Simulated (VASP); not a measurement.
YAl3, 4 atoms in the cell. Symmetry: Pm-3m, No. 221, cubic system. The conventional cell has a = 4.172 Å, b = 4.172 Å, c = 4.172 Å, α = 90.00°, β = 90.00°, γ = 90.00°. Within 3.9 Å of Y (site symmetry m-3m) lie 12 Al at 2.95 Å. Al (site symmetry 4/mmm) has 4 Y at 2.95 Å and 8 Al at 2.95 Å within 3.9 Å. 

| Property | Result |
| --- | --- |
| Program | VASP 6.6.1 |
| Task | single point |
| Functional | PBEsol |
| Dispersion | D3(BJ) |
| Potentials or basis | VASP PAW PBE potentials, release 64 (Y_sv, Al) |
| Cutoff | 500 eV |
| k mesh | 6 × 6 × 6 |
| Occupations | fermi-dirac, width 0.05 eV |
| Spin | no spin polarisation |
| Dipole correction | no |
| Further INCAR settings | ALGO = Normal; EDIFF = 1e-06; NBANDS = 18 |

Potentials or basis: VASP PAW PBE potentials, release 64 (Y_sv, Al).

Run with:

```bash
$ cat potpaw_PBE.64/Y_sv/POTCAR potpaw_PBE.64/Al/POTCAR > POTCAR
$ mpirun -np 1 vasp_std > vasp.out
```

Hardware: 1 thread of Intel(R) Xeon(R) Processor (Emerald Rapids) (shared host).

Problem. Estimate the wall time of this run.

Solution. Run time: 37 s on 1 thread of Intel(R) Xeon(R) Processor (Emerald Rapids) (shared host), peak memory 0.19 GiB. Counts: scf iterations 13, k points 20.
